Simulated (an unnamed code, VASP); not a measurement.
**As8Pb: VASP beside the unnamed code**

```
CELL_PARAMETERS angstrom
7.17706 0.00000 0.00000
-3.58853 6.21552 0.00000
0.00000 0.00000 5.36079
ATOMIC_POSITIONS crystal
As 0.82505 0.65010 0.11523
As 0.82505 0.17495 0.11523
As 0.33333 0.66667 0.18466
As 0.34990 0.17495 0.11523
As 0.65010 0.82505 0.88477
As 0.66667 0.33333 0.81534
As 0.17495 0.82505 0.88477
As 0.17495 0.34990 0.88477
Pb 0.00000 0.00000 0.50000
```

Alike in both runs: functional PBE; dispersion D3(BJ); k mesh 6 × 6 × 8; occupations gaussian, width 0.1 eV; no spin polarisation.

The unnamed code relaxed the structure, and its values are those at the end. VASP's run is a single point on that final structure, the one shown.

|  | VASP | unnamed code |
| --- | --- | --- |
| version | VASP 6.6.1 | unnamed code |
| potentials or method | VASP PAW PBE potentials, release 64 (As, Pb_d) | scalar-relativistic, plane waves, PAW |
| plane-wave cutoff (eV) | 520 | 420 |
| valence electrons in the cell | 54 | 134 |

The unnamed code gave:

* gap on the k mesh at the Fermi level (eV): none
* pressure (GPa): 0.0
* rms of the force components (eV/Å): 0.001

Problem. Estimate VASP's values.

Solution. gap on the k mesh at the Fermi level (eV): none; pressure (GPa): 0.2; rms of the force components (eV/Å): 0.034.

A gap of «none» marks a metal or a gap that the smearing closes. VASP's potentials hold 54 valence electrons a cell and the unnamed code's 134, so a difference there can come from the potentials and not from the codes.

Spin-orbit coupling is off throughout.

Run times:

|  | VASP | unnamed code |
| --- | --- | --- |
| wall time | not given | 6.4 min |
| run on | 1 core | 1 thread |
| processor | Intel Xeon 6975P-C (Granite Rapids) | Arm Neoverse V2 |
| launch command | `mpirun -np 1 vasp_std > vasp.out` | `dft run input.yaml --threads 1 --pin off --max-ram 2560MiB --backend cpu --events-out ev --progress --plain --runs-dir out` |

Each run was timed once on a host shared with other jobs, which can slow it. The unnamed code's time covers its whole relaxation, of 8 steps. The unnamed code was a development build.
